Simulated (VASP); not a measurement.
Set up this calculation in VASP 6.6.1, as the native input.

- Task: single point
- Functional: PBE
- Dispersion: D3(BJ)
- Potentials or basis: VASP PAW PBE potentials, release 64 (Pt, Te)
- Cutoff: 400 eV
- k mesh: 9 × 9 × 1
- Occupations: gaussian, width 0.05 eV
- Spin: no spin polarisation
- Dipole correction: yes
- Further INCAR settings: ALGO = Normal; EDIFF = 1e-06; NBANDS = 31; NELMDL = -8

The structure of Te2Pt lies in POSCAR:

```
Te2Pt
1.0
    3.9737190961      0.0000000000      0.0000000000
   -1.9868595481      3.4413416847      0.0000000000
    0.0000000000      0.0000000000     23.1325104384
Pt Te
2 4
Direct
    0.0000000000      0.0000000000      0.2554036504
    0.3333333333     -0.3333333333      0.5643305712
    0.3333333333      0.6666666667      0.3162758853
    0.6666666667      0.3333333333      0.1945314155
    0.6666666667      0.3333333333      0.6252028061
    1.0000000000      0.0000000000      0.5034583363
```

This cell differs from its parent crystal: layers slid over each other.

The input as run:

INCAR

```
SYSTEM = Te2Pt
ALGO = Normal ; DIPOL = 0.5 0.5 0.410
EDIFF = 1E-6 ; ENCUT = 400
GGA = PE ; GGA_COMPAT = .False.
IDIPOL = 3 ; ISIF = 2
ISMEAR = 0 ; IVDW = 12
LASPH = .True. ; LCHARG = .False.
LDIPOL = .True. ; LREAL = .False.
LWAVE = .False. ; NBANDS = 31
NELM = 120 ; NELMDL = -8
PREC = Accurate ; SIGMA = 0.05
```

KPOINTS

```
k-points
0
Gamma
  9 9 1
  0 0 0
```

Potentials or basis: VASP PAW PBE potentials, release 64 (Pt, Te).

Run with:

```sh
$ cat potpaw_PBE.64/Pt/POTCAR potpaw_PBE.64/Te/POTCAR > POTCAR
$ mpirun -np 1 vasp_std > vasp.out
```

It gave:

```yaml
Largest_force: 0.082 eV/Å
Band_gap_on_the_k_mesh: 0.55 eV (least direct gap 0.94 eV)
Dispersion_energy_per_atom: -0.382 eV
```

Caveat: the cell differs from its parent crystal (layers slid over each other); spin-orbit coupling is left out, which moves the levels of the heavy elements.

Run time: 3.1 min on 1 thread of Intel Xeon 8481C, with other jobs on the host, peak memory 0.38 GiB.
